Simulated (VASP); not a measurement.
# CdTe in VASP: further runs

CdTe is run at these levels: PBE+D3(BJ); tasks: single point.

Everything below comes from runs of VASP 6.6.1. Logs are shortened: lines on timing, memory, paths and dates and some standing lists are left out, and cuts for length are marked.

**1. The cell of the first run**

The cell holds a slab with vacuum, 4 atoms: a = 4.680 Å, b = 4.680 Å, c = 18.560 Å, α = 90.00°, β = 90.00°, γ = 120.00°.

**2. Single point, PBE+D3(BJ) (layers slid over each other)**

Contents of INCAR:

```
  PREC = Accurate
  ENCUT = 400
  EDIFF = 1E-6
  ISMEAR = 0
  SIGMA = 0.05
  LREAL = F
  LASPH = T
  NELM = 120
  ALGO = Normal
  ISIF = 2
  LWAVE = F
  LCHARG = T
  LDIPOL = T
  IDIPOL = 3
  DIPOL = 0.5 0.5 0.384
  GGA = PE
  IVDW = 12
  LELF = T
  LVHAR = T
  LVACPOTAV = T
  NBANDS = 26
  GGA_COMPAT = F
  NELMDL = -8
```

Contents of KPOINTS:

```
Automatic mesh
0
Gamma
  6 6 1
```

Contents of POSCAR:

```
CdTe
1.0
    4.6795456518      0.0000000000      0.0000000000
   -2.3397728259      4.0526054126      0.0000000000
    0.0000000000      0.0000000000     18.5599104577
Cd Te
2 2
Direct
    0.3333333333      0.6666666667      0.2710118263
    0.8888888889      1.4444444444      0.5258597815
    0.6666666667      0.3333333333      0.2424580663
    1.2222222222      1.1111111111      0.4973060215
```

Potentials or basis: VASP PAW PBE potentials, release 64 (Cd, Te).

Command:

```bash
cat potpaw_PBE.64/Cd/POTCAR potpaw_PBE.64/Te/POTCAR > POTCAR
mpirun -np 1 vasp_std > vasp.out
```

OUTCAR:

```text
PREC = Accurate
   ENCUT = 400
   EDIFF = 1E-6
   ISMEAR = 0
   LREAL = F
   LASPH = T
   NELM = 120
   ISIF = 2
   GGA = PE
   IVDW = 12
   NELMDL = -8
 IVDW          = 12

 ion  position               nearest neighbor table
   1  0.333  0.667  0.271-   3 2.75   3 2.75   3 2.75
   2  0.889  0.444  0.526-   4 2.75   4 2.75   4 2.75
   3  0.667  0.333  0.242-   1 2.75   1 2.75   1 2.75
   4  0.222  0.111  0.497-   2 2.75   2 2.75   2 2.75

  LATTYP: Found a hexagonal cell.
 ALAT       =     4.6795456518
 C/A-ratio  =     3.9661778811

  Lattice vectors:

 A1 = (   4.6795456518,   0.0000000000,   0.0000000000)
 A2 = (  -2.3397728259,   4.0526054126,   0.0000000000)
 A3 = (   0.0000000000,   0.0000000000,  18.5599104577)

Analysis of symmetry for initial positions (statically):
=====================================================================
 Subroutine PRICEL returns:
 Original cell was already a primitive cell.

 Routine SETGRP: Setting up the symmetry group for a
 hexagonal supercell.

 Subroutine GETGRP returns: Found  2 space group operations
 (whereof  2 operations were pure point group operations)
 out of a pool of 24 trial point group operations.

The static configuration has the point symmetry C_1h.

Analysis of symmetry for dynamics (positions and initial velocities):
=====================================================================
 Subroutine PRICEL returns:
 Original cell was already a primitive cell.

 Routine SETGRP: Setting up the symmetry group for a
 hexagonal supercell.

 Subroutine GETGRP returns: Found  2 space group operations
 (whereof  2 operations were pure point group operations)
 out of a pool of 24 trial point group operations.

The dynamic configuration has the point symmetry C_1h.

 Subroutine INISYM returns: Found  2 space group operations
 (whereof  2 operations are pure point group operations),
 and found     1 'primitive' translations

----------------------------------------------------------------------------------------

                                     Primitive cell

  volume of cell :     351.9767

  direct lattice vectors                    reciprocal lattice vectors
     4.679545652  0.000000000  0.000000000     0.213695960  0.123377420  0.000000000
    -2.339772826  4.052605413  0.000000000     0.000000000  0.246754840  0.000000000
     0.000000000  0.000000000 18.559910458     0.000000000  0.000000000  0.053879570

  length of vectors
     4.679545652  4.679545652 18.559910458     0.246754840  0.246754840  0.053879570

  position of ions in fractional coordinates (direct lattice)
     0.333333333  0.666666667  0.271011826
     0.888888889  0.444444444  0.525859782
     0.666666667  0.333333333  0.242458066
     0.222222222  0.111111111  0.497306022

  ion indices of the primitive-cell ions
   primitive index   ion index
                 1           1
                 2           2
                 3           3
                 4           4

----------------------------------------------------------------------------------------

 KPOINTS: Automatic mesh

Automatic generation of k-mesh.
 Grid dimensions read from file:
 generate k-points for:    6    6    1

 Generating k-lattice:

  Cartesian coordinates                     Fractional coordinates (reciprocal lattice)
     0.035615993  0.020562903  0.000000000     0.166666667  0.000000000  0.000000000
     0.000000000  0.041125807  0.000000000     0.000000000  0.166666667  0.000000000
     0.000000000  0.000000000  0.053879570     0.000000000  0.000000000  1.000000000

  Length of vectors
     0.041125807  0.041125807  0.053879570

  Shift w.r.t. Gamma in fractional coordinates (k-lattice)
     0.000000000  0.000000000  0.000000000

 Subroutine IBZKPT returns following result:
 ===========================================

 Found     13 irreducible k-points:

 Following reciprocal coordinates:
            Coordinates               Weight
  0.000000  0.000000  0.000000      1.000000
  0.166667  0.000000  0.000000      2.000000
  0.000000  0.166667  0.000000      4.000000
  0.333333  0.000000  0.000000      2.000000
  0.000000  0.333333  0.000000      4.000000
  0.500000  0.000000  0.000000      1.000000
  0.000000  0.500000  0.000000      2.000000
  0.166667  0.166667  0.000000      4.000000
 -0.166667  0.333333  0.000000      2.000000
  0.333333  0.166667  0.000000      4.000000
 -0.166667  0.500000  0.000000      4.000000
  0.500000  0.333333  0.000000      4.000000
  0.333333  0.333333  0.000000      2.000000
   k-points           NKPTS =     13   k-points in BZ     NKDIM =     13   number of bands    NBANDS=     26
   number of dos      NEDOS =    301   number of ions     NIONS =      4
   total plane-waves  NPLWV = 129024
   dimension x,y,z NGX =    32 NGY =   32 NGZ =  126
   dimension x,y,z NGXF=    64 NGYF=   64 NGZF=  252
   ions per type =               2   2
   NGX,Y,Z   is equivalent  to a cutoff of  11.37, 11.37, 11.29 a.u.
   NGXF,Y,Z  is equivalent  to a cutoff of  22.74, 22.74, 22.57 a.u.
 SYSTEM =  unknown system
   PREC   = accura    normal or accurate (medium, high low for compatibility)
   ISTART =      0    job   : 0-new  1-cont  2-samecut
   ICHARG =      2    charge: 1-file 2-atom 10-const
   ISPIN  =      1    spin polarized calculation?
   LNONCOLLINEAR =      F non collinear calculations
   LSORBIT =      F    spin-orbit coupling
   LASPH  =      T    aspherical Exc in radial PAW
   ENCUT  =  400.0 eV  29.40 Ry    5.42 a.u.   7.63  7.63 30.27*2*pi/ulx,y,z
   NELM   =    120;   NELMIN=  2; NELMDL= -8     # of ELM steps
   EDIFF  = 0.1E-05   stopping-criterion for ELM
   LREAL  =      F    real-space projection
   EDIFFG = 0.1E-04   stopping-criterion for IOM
   NSW    =      0    number of steps for IOM
   IBRION =     -1    ionic relax: 0-MD 1-quasi-New 2-CG
   NFREE  =      0    steps in history (QN), initial steepest desc. (CG)
   ISIF   =      2    stress and relaxation
   ISYM   =      2    0-nonsym 1-usesym 2-fastsym
   POTIM  = 0.5000    time-step for ionic-motion
   TEBEG  =    0.0;   TEEND  =   0.0 temperature during run
   PSTRESS=    0.0 pullay stress
   NELECT =      36.0000    total number of electrons
   NUPDOWN=      -1.0000    fix difference up-down
   EMIN   =  10.00;   EMAX   =-10.00  energy-range for DOS
   EFERMI =   0.00;   METHOD = LEGACY
   ISMEAR =     0;   SIGMA  =   0.05  broadening in eV -4-tet -1-fermi 0-gaus
   EFERMI_NEDOS =   21; number of points for ismear=-14 and -15
   IALGO  =     38    algorithm
   IMIX   =      4    mixing-type and parameters
     AMIX     =   0.40;   BMIX     =  1.00
     AMIX_MAG =   1.60;   BMIX_MAG =  1.00
  volume/ion in A,a.u.               =      87.99       593.81
  Fermi-wavevector in a.u.,A,eV,Ry     =   0.765604  1.446782  7.975054  0.586150
  Thomas-Fermi vector in A             =   1.865761
   LORBIT       =      0    0 simple, 1 ext, 2 COOP (PROOUT), +10 PAW based schemes
   GGA     = PE    functional components
   LHFCALC =     F    Hartree Fock is set to
   AEXX    =    0.0000 exact exchange contribution
   IVDW    =    12    specifies the selected vdW correction
   LEPSILON=     F    determine dielectric tensor
   LRPA    =     F    only Hartree local field effects (RPA)
 non-spin polarized calculation
 Gauss-broadening in eV      SIGMA  =   0.05
  energy-cutoff  :      400.00
  volume of cell :      351.98
 maximum number of plane-waves:      6421
 NGX is ok and might be reduce to    32
   NGX = 15   NGY = 15   NGZ = 61

 number of electron      36.0000010 magnetization

 dipolmoment           0.000000      0.000000     -0.152095 electrons x Angstroem

 Free energy of the ion-electron system (eV)
  ---------------------------------------------------
  ext. energy  EPLUGINS =         0.00000000
  ---------------------------------------------------
  free energy    TOTEN  =        -8.63088981 eV

  energy without entropy =       -8.63088981  energy(sigma->0) =       -8.63088981

 E-fermi :  -1.9416     XC(G=0):  -4.1305

 val. band max:       -2.2054110652   @ k =   0.0000   0.0000   0.0000
 cond. band min:      -1.6048720615   @ k =   0.0000   0.0000   0.0000
 fundamental gap:      0.6005390037
 Fermi energy:        -1.9415713122

 k-point     1 :       0.0000    0.0000    0.0000
  band No.  band energies     occupation
      1     -13.2795      2.00000
      2     -12.5694      2.00000
      3     -10.9280      2.00000
      4     -10.9270      2.00000
      5     -10.6640      2.00000
      6     -10.6629      2.00000
[... 18 lines left out ...]
     25       2.7867      0.00000
     26       3.1643      0.00000

 k-point     2 :       0.1667    0.0000    0.0000
  band No.  band energies     occupation
      1     -13.2082      2.00000
      2     -12.4983      2.00000
      3     -10.8978      2.00000
      4     -10.8936      2.00000
      5     -10.6763      2.00000
      6     -10.6633      2.00000
[... 18 lines left out ...]
     25       3.0720      0.00000
     26       3.1484      0.00000

 k-point     3 :       0.0000    0.1667    0.0000
  band No.  band energies     occupation
      1     -13.2081      2.00000
      2     -12.4983      2.00000
      3     -10.8971      2.00000
      4     -10.8940      2.00000
      5     -10.6755      2.00000
      6     -10.6641      2.00000
[... 18 lines left out ...]
     25       3.0369      0.00000
     26       3.1536      0.00000

 k-point     4 :       0.3333    0.0000    0.0000
  band No.  band energies     occupation
      1     -13.0675      2.00000
      2     -12.3582      2.00000
      3     -10.8371      2.00000
      4     -10.8103      2.00000
      5     -10.6946      2.00000
      6     -10.6619      2.00000
[... 18 lines left out ...]
     25       3.8899      0.00000
     26       4.2202      0.00000
[... 177 lines left out ...]
      1     -12.9993      2.00000
      2     -12.2909      2.00000
      3     -10.8128      2.00000
      4     -10.7697      2.00000
      5     -10.6979      2.00000
      6     -10.6667      2.00000
[... 18 lines left out ...]
     25       3.9633      0.00000
     26       4.2360      0.00000

 k-point    12 :       0.5000    0.3333    0.0000
  band No.  band energies     occupation
      1     -12.9994      2.00000
      2     -12.2908      2.00000
      3     -10.8125      2.00000
      4     -10.7703      2.00000
      5     -10.6985      2.00000
      6     -10.6660      2.00000
[... 18 lines left out ...]
     25       4.0265      0.00000
     26       4.2120      0.00000

 k-point    13 :       0.3333    0.3333    0.0000
  band No.  band energies     occupation
      1     -12.9664      2.00000
      2     -12.2580      2.00000
      3     -10.7915      2.00000
      4     -10.7642      2.00000
      5     -10.6979      2.00000
      6     -10.6763      2.00000
[... 18 lines left out ...]
     25       4.0003      0.00000
     26       4.4525      0.00000

------------------------ aborting loop because EDIFF is reached ----------------------------------------

 Edisp (eV)   -0.78135

 E8    (eV) :    -0.3588

  FORCE on cell =-STRESS in cart. coord.  units (eV):
  Direction    XX          YY          ZZ          XY          YZ          ZX
  --------------------------------------------------------------------------------------
  -------------------------------------------------------------------------------------
  Total      -0.23135    -0.28279    -0.84595     0.04454    -0.03917    -0.06784
  in kB      -1.05310    -1.28723    -3.85072     0.20276    -0.17828    -0.30879
  external pressure =       -2.06 kB  Pullay stress =        0.00 kB

 VOLUME and BASIS-vectors are now :
 -----------------------------------------------------------------------------
  energy-cutoff  :      400.00
  volume of cell :      351.98
      direct lattice vectors                 reciprocal lattice vectors
     4.679545652  0.000000000  0.000000000     0.213695960  0.123377420  0.000000000
    -2.339772826  4.052605413  0.000000000     0.000000000  0.246754840  0.000000000
     0.000000000  0.000000000 18.559910458     0.000000000  0.000000000  0.053879570

 POSITION                                       TOTAL-FORCE (eV/Angst)
 -----------------------------------------------------------------------------------
     -0.00000      2.70174      5.02996        -0.003293     -0.001901      0.095441
      3.11970      1.80116      9.75991        -0.006213     -0.003587     -0.031812
      2.33977      1.35087      4.50000         0.017101      0.009873      0.032567
      0.77992      0.45029      9.22996        -0.007596     -0.004385     -0.096196
 -----------------------------------------------------------------------------------
    total drift:                               -0.000552     -0.000318      0.000446

  FREE ENERGIE OF THE ION-ELECTRON SYSTEM (eV)
  ---------------------------------------------------
  free  energy   TOTEN  =        -9.4122427002 eV

  energy  without entropy=       -9.4122427002  energy(sigma->0) =       -9.41224270

 vacuum level on the upper side and lower side of the slab         2.103         3.554
```

It took 3.3 min on 1 thread of Intel Xeon (Emerald Rapids), shared host; peak memory 0.39 GiB.

Results:

```
Free energy                : -9.4122 eV
Largest force              : 0.097 eV/Å
Band gap on the k mesh     : 0.60 eV
Dispersion energy per atom : -0.195 eV
```

Forces on the atoms (eV/Å):
```
Cd  -0.003 -0.002  0.095
Cd  -0.006 -0.004 -0.032
Te   0.017  0.010  0.033
Te  -0.008 -0.004 -0.096
```

Caveat: the cell differs from its parent crystal (layers slid over each other); semilocal functionals underestimate gaps, and a narrow one can read as zero; spin-orbit coupling is left out, which moves the levels of the heavy elements.

**3. Single point, PBE+D3(BJ) (layers slid over each other)**

Contents of INCAR:

```
SYSTEM = CdTe
ALGO     = Normal         ! electronic algorithm
DIPOL    = 0.5 0.5 0.384
EDIFF    = 1E-6           ! SCF threshold, eV
ENCUT    = 400            ! plane-wave cutoff, eV
GGA      = PE             ! functional
GGA_COMPAT= .False.      
IDIPOL   = 3            
ISIF     = 2              ! what is computed and relaxed
ISMEAR   = 0              ! smearing method
IVDW     = 12             ! dispersion correction
LASPH    = .True.         ! aspherical terms in the spheres
LCHARG   = .False.        ! write CHGCAR
LDIPOL   = .True.       
LREAL    = .False.        ! projectors in reciprocal space
LWAVE    = .False.        ! write WAVECAR
NBANDS   = 26             ! bands
NELM     = 120            ! most SCF steps
NELMDL   = -8           
PREC     = Accurate       ! precision mode
SIGMA    = 0.05           ! smearing width, eV
```

Contents of KPOINTS:

```
k-points
0
Gamma
  6 6 1
  0 0 0
```

Contents of POSCAR:

```
CdTe
1.0
    4.6795456518      0.0000000000      0.0000000000
   -2.3397728259      4.0526054126      0.0000000000
    0.0000000000      0.0000000000     18.5599104577
Cd Te
2 2
Direct
    0.3333333333      0.6666666667      0.2710118263
    0.2222222222      1.1111111111      0.5258597815
    0.6666666667      0.3333333333      0.2424580663
    0.5555555556      0.7777777778      0.4973060215
```

Potentials or basis: VASP PAW PBE potentials, release 64 (Cd, Te).

Command:

```bash
cat potpaw_PBE.64/Cd/POTCAR potpaw_PBE.64/Te/POTCAR > POTCAR
mpirun -np 1 vasp_std > vasp.out
```

Wall time 3.1 min (1 thread of Intel Xeon 8481C, shared host); peak memory 0.38 GiB.

Results (log left out):

```yaml
Free_energy: -9.4360 eV
Largest_force: 0.143 eV/Å
Band_gap_on_the_k_mesh: 0.42 eV
Dispersion_energy_per_atom: -0.195 eV
```

Forces in eV/Å, atoms in the order of the input:
```
Cd   0.012  0.007  0.142
Cd   0.013  0.007 -0.043
Te   0.006  0.003  0.026
Te  -0.030 -0.018 -0.125
```

Levels at points of the mesh, in eV from the valence-band top:
```
           k point  band 14  band 15  band 16  band 17  band 18  band 19  band 20  band 21  band 22  band 23
(0.00, 0.00, 0.00)    -1.28    -0.91    -0.90     0.00     0.00     0.42     1.30     3.19     4.47     4.48
(0.50, 0.00, 0.00)    -3.69    -1.99    -1.34    -1.08    -0.31     1.66     2.50     2.69     3.67     5.37
(0.00, 0.50, 0.00)    -3.70    -1.99    -1.30    -1.08    -0.37     1.63     2.56     2.71     3.66     5.38
```

Caveat: the cell differs from its parent crystal (layers slid over each other); semilocal functionals underestimate gaps, and a narrow one can read as zero; spin-orbit coupling is left out, which moves the levels of the heavy elements.
